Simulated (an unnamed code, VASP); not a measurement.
**Two plane-wave programs on SnSe**

```
Sn Se
1.0
    -0.12458    2.96760    2.96760
     2.96760   -0.12458    2.96760
     2.96760    2.96760   -0.12458
Sn Se
1 1
Direct
  0.00000 0.00000 0.00000
  0.50000 0.50000 0.50000
```

Change from the starting cell: epitaxial_111 strain +3.0%.

Alike in both runs: task single point; functional r2SCAN; k mesh 8 × 8 × 8; occupations fermi-dirac, width 0.02 eV; non-collinear spin, spin-orbit coupling.

```csv
,VASP,unnamed code
version,VASP 6.6.1,unnamed code
potentials or method,"VASP PAW PBE potentials, release 64 (Sn_d, Se)","plane waves, PAW"
plane-wave cutoff (eV),520,500
valence electrons in the cell,20,30
```

```tsv
	VASP	unnamed code	unnamed code less VASP
pressure (GPa)	-1.1	-1.2	-0.02
traceless stress, the component that is largest in VASP (GPa)	0.74	0.74	+0.002
```

VASP's potentials were made for PBE, not for r2SCAN. VASP's potentials hold 20 valence electrons a cell and the unnamed code's 30, so a difference there can come from the potentials and not from the codes.

Time and hardware:

|  | VASP | unnamed code |
| --- | --- | --- |
| wall time | not given | 19 s |
| run on | 1 core | 2 threads |
| processor | AMD EPYC 9R45 (Zen 5) | AMD EPYC 7R13 (Zen 3) |
| GPUs | none | 1 NVIDIA H100 GPU |
| launch command | `mpirun -np 1 vasp_ncl > vasp.out` | not recorded |

Each time is that of a single run on a host shared with other jobs, which can slow it. A time includes anything else that the run computed. The unnamed code was a development build.
